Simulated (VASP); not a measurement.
Input of a VASP 6.6.1 run:

The input INCAR:

```
SYSTEM = BeAsPt5
  PREC = Accurate
  ENCUT = 600
  EDIFF = 1E-6
  ISMEAR = -1
  SIGMA = 0.1
  LREAL = .FALSE.
  LASPH = .TRUE.
  NELM = 120
  ALGO = Normal
  ISIF = 2
  LWAVE = .FALSE.
  LCHARG = .FALSE.
  GGA = PE
  NBANDS = 38
  GGA_COMPAT = .FALSE.
```

File KPOINTS:

```
Automatic mesh
0
G
  9 9 5
  0 0 0
```

The input POSCAR:

```
BeAsPt5
1.0
    3.8189150000      0.0000000000      0.0000000000
    0.0000000000      3.8189150000      0.0000000000
    0.0000000000      0.0000000000      6.8900390000
Pt As Be
5 1 1
Direct
    0.0000000000      0.5000000000      0.2793800000
    0.5000000000      0.0000000000      0.2793800000
    0.0000000000      0.5000000000      0.7206200000
    0.5000000000      0.0000000000      0.7206200000
    0.0000000000      0.0000000000      0.0000000000
    0.0000000000      0.0000000000      0.5000000000
    0.5000000000      0.5000000000      0.0000000000
```

Potentials or basis: VASP PAW PBE potentials, release 64 (Pt, As, Be).

Run with:

```sh
$ cat potpaw_PBE.64/Pt/POTCAR potpaw_PBE.64/As/POTCAR potpaw_PBE.64/Be/POTCAR > POTCAR
$ mpirun -np 1 vasp_std > vasp.out
```

(1) What does it give for the largest force?

(2) Estimate the band gap on the k mesh.

(3) What does it give for the pressure?

Answers

(1) 0.927 eV/Å.

(2) zero (an odd number of electrons rules out a gap without spin polarisation).

(3) 19.2 GPa.

Caveat: the cell stands under pressure; spin-orbit coupling is left out, which moves the levels of the heavy elements.

Run time: the PBE single point behind this (7 atoms in its input) took 5 min of wall time on one MPI rank of Intel Xeon 8259CL. The host was shared with other jobs, which can slow a run.
